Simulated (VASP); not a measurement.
Here is a VASP 6.6.1 calculation.

The input INCAR:

```
PREC = Accurate ; ENCUT = 600
EDIFF = 1E-6 ; ISMEAR = 0
SIGMA = 0.2 ; LREAL = False
LASPH = True ; NELM = 120
ALGO = Normal ; ISIF = 2
LWAVE = False ; LCHARG = True
GGA = PE ; LELF = True
LVHAR = True ; NBANDS = 26
GGA_COMPAT = False
```

The input KPOINTS:

```
Automatic mesh
0
Gamma
  6 6 4
```

POSCAR

```
TaF
1.0
    2.7336257684      0.0000000000      0.0000000000
    0.0000000000      2.7336257684      0.0000000000
    0.0000000000      0.0000000000      7.4217896054
Ta F
2 2
Direct
    0.5000000000      0.0000000000      0.5000000000
    0.0000000000      0.5000000000      0.0000000000
    0.5000000000      0.5000000000      0.7500000000
    0.5000000000      0.5000000000      0.2500000000
```

Potentials or basis: VASP PAW PBE potentials, release 64 (Ta_pv, F).

The run is started by

```sh
$ cat potpaw_PBE.64/Ta_pv/POTCAR potpaw_PBE.64/F/POTCAR > POTCAR
$ mpirun -np 1 vasp_std > vasp.out
```

(1) Predict the pressure.

(2) Predict the band gap on the k mesh.

Results:

(1) 0.0 GPa.

(2) zero (bands 18 and 19 overlap by 1.87 eV).

Caveat: the k points lie up to 0.38 Å⁻¹ apart, too coarse for converged energies and pressures of a metal; spin-orbit coupling is left out, which moves the levels of the heavy elements.

The PBE single point behind this (4 atoms in its input) took 32 s (wall time) on one MPI rank of Intel Xeon 8481C. The host was shared, so the time is rough.
